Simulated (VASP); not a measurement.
MoS2: single point with PBEsol

System: MoS2, a slab with vacuum.

```
Mo S
1.0
     3.24018    0.00000    0.00000
    -1.62009    2.80607    0.00000
     0.00000    0.00000   22.04913
Mo S
2 4
Direct
  0.66667 0.33333 0.14884
  0.33333 0.66667 0.85116
  0.33333 0.66667 0.22037
  0.66667 0.33333 0.92275
  0.33333 0.66667 0.07725
  0.66667 0.33333 0.77963
```

```json
{
 "Program": "VASP 6.6.1",
 "Task": "single point",
 "Functional": "PBEsol",
 "Potentials or basis": "VASP PAW PBE potentials, release 64 (Mo_sv, S)",
 "Cutoff": "500 eV",
 "k mesh": "8 × 8 × 1",
 "Occupations": "methfessel-paxton, width 0.15 eV",
 "Spin": "no spin polarisation"
}
```

The largest force is 0.918 eV/Å. The band gap on the k mesh is 1.36 eV (least direct gap 1.82 eV).

Forces on the atoms (eV/Å):
```
Mo   0.000  0.000 -0.007
Mo   0.000  0.000  0.007
S    0.000  0.000 -0.918
S    0.000  0.000 -0.897
S    0.000  0.000  0.897
S    0.000  0.000  0.918
```

Levels at points of the mesh, in eV from the valence-band top:
```
           k point  band 22  band 23  band 24  band 25  band 26  band 27  band 28  band 29  band 30  band 31
(0.00, 0.00, 0.00)    -1.81    -1.81    -1.63    -0.42     0.00     2.27     2.27     2.28     2.28     2.48
(0.50, 0.00, 0.00)    -2.11    -1.37    -1.33    -0.97    -0.93     1.73     1.74     2.19     2.26     3.20
```

Wall time 2.2 min on 1 thread of Intel(R) Xeon(R) Processor (Emerald Rapids) (shared host), peak memory 0.3 GiB.

Caveat: there is no dipole correction, which matters where the two faces differ; the PAW data sets were made with another functional, which shifts forces and pressure a little.
